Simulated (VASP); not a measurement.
# SnO: single point with r2SCAN

SnO:

```
CELL_PARAMETERS angstrom
3.29816 0.00000 0.00000
-1.64908 2.85629 0.00000
0.00000 0.00000 9.21637
ATOMIC_POSITIONS crystal
Sn 0.33333 0.66667 0.99336
Sn 0.66667 0.33333 0.49336
O 0.33333 0.66667 0.38164
O 0.66667 0.33333 0.88164
```

| Property | Result |
| --- | --- |
| Program | VASP 6.6.1 |
| Task | single point |
| Functional | r2SCAN |
| Potentials or basis | VASP PAW PBE potentials, release 64 (Sn_d, O) |
| Cutoff | 660 eV |
| k mesh | 6 × 6 × 2 |
| Occupations | gaussian, width 0.01 eV |
| Spin | no spin polarisation |

| Item | Value |
| --- | --- |
| Pressure | 0.4 GPa |
| Largest force | 0.106 eV/Å |
| Band gap on the k mesh | 1.60 eV (least direct gap 1.87 eV) |

Forces in eV/Å, atoms in the order of the input:
```
Sn   0.000  0.000  0.106
Sn   0.000  0.000  0.106
O    0.000  0.000 -0.106
O    0.000  0.000 -0.106
```

Stress tensor (GPa, compression positive):
```
0.50 0.00 0.00
0.00 0.50 0.00
0.00 0.00 0.24
```

Levels at points of the mesh, in eV from the valence-band top:
```
           k point  band 18  band 19  band 20  band 21  band 22  band 23
(0.00, 0.00, 0.00)    -2.87    -2.31    -1.11     1.65     3.06     7.96
(0.50, 0.00, 0.00)    -3.68    -0.80    -0.27     1.60     1.79     5.88
(0.00, 0.00, 0.50)    -2.88    -1.76    -1.76     2.36     2.36     9.20
(0.50, 0.00, 0.50)    -3.70    -0.59    -0.59     1.77     1.77     6.22
```

It took 3.1 min on 1 thread of Intel(R) Xeon(R) Processor (Emerald Rapids), with other jobs on the host, peak memory 0.27 GiB.

Caveat: the structure was generated, so it needn't be the stable form of SnO; the PAW data sets were made with another functional, which shifts forces and pressure a little; spin-orbit coupling is left out, which moves the levels of the heavy elements. A k mesh can miss the band edges.
